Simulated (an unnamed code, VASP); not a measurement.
# Two plane-wave programs on BaF2

The input INCAR:

```
SYSTEM = BaF2
ALGO = Normal
EDIFF = 1E-8
ENCUT = 1010
GGA_COMPAT = .False.
ISIF = 2
ISMEAR = -1
LASPH = .True.
LCHARG = .False.
LEFG = .True.
LREAL = .False.
LWAVE = .False.
NBANDS = 19
NELM = 120
PREC = Accurate
SIGMA = 0.01
```

The input KPOINTS:

```
k-points
0
Gamma
  8 8 8
  0 0 0
```

POSCAR

```
BaF2
1.0
    0.0000000000      3.0896818624      3.0896818624
    3.0896818624      0.0000000000      3.0896818624
    3.0896818624      3.0896818624      0.0000000000
Ba F
1 2
Direct
    0.0000000000      0.0000000000      0.0000000000
    0.2500000000      0.2500000000      0.2500000000
    0.7500000000      0.7500000000      0.7500000000
```

Input for the unnamed code:

```yaml
crystal:
  lattice:
    - [0.0, 3.0896818624, 3.0896818624]
    - [3.0896818624, 0.0, 3.0896818624]
    - [3.0896818624, 3.0896818624, 0.0]
  atoms:
    - { symbol: Ba, position: [0.0, 0.0, 0.0] }
    - { symbol: F, position: [0.25, 0.25, 0.25] }
    - { symbol: F, position: [0.75, 0.75, 0.75] }
kpoints:
  mp_grid: { grid: [8, 8, 8] }
scf:
  occupations: { method: fermi_dirac, width: 0.01 }
hamiltonian:
  xc: lda
  pseudopotentials: { kind: paw }
output:
  forces: true
  stress: true
  eigenvalues: true
  efg: { contact_densities: true }
```

Change from the starting cell: volume scaled by 0.99, PAW files.

Alike in both runs: task electric field gradients; functional LDA; k mesh 8 × 8 × 8; occupations fermi-dirac, width 0.01 eV; no spin polarisation.

|  | VASP | unnamed code |
| --- | --- | --- |
| version | VASP 6.6.1 | unnamed code |
| potentials or method | VASP PAW LDA potentials, release 64 (Ba_sv, F_h) | PAW with the unnamed code's default frozen-core files, scalar-relativistic |
| plane-wave cutoff (eV) | 1010 | 420 |
| valence electrons in the cell | 24 | 24 |

|  | VASP | unnamed code | unnamed code less VASP |
| --- | --- | --- | --- |
| gap on the k mesh at the Fermi level (eV) | 6.43 | 6.49 | +0.063 |

LDA's correlation is that of Perdew and Zunger in VASP and of Perdew and Wang (1992) in the unnamed code.

Neither program's run includes spin-orbit coupling.

Time and hardware:

|  | unnamed code | VASP |
| --- | --- | --- |
| wall time | 2.9 s | not given |
| run on | 1 thread | 1 core |
| processor | Arm Neoverse V2 | Intel Xeon Platinum 8488C (Sapphire Rapids) |
| launch command | `dft run input.yaml --threads 1 --pin off --max-ram 4096MiB --backend cpu --events-out ev --progress --plain --runs-dir out` | `mpirun -np 1 vasp_std > vasp.out` |

Each time is that of a single run on a host shared with other jobs, which can slow it. A time includes anything else that the run computed. The unnamed code was a development build.
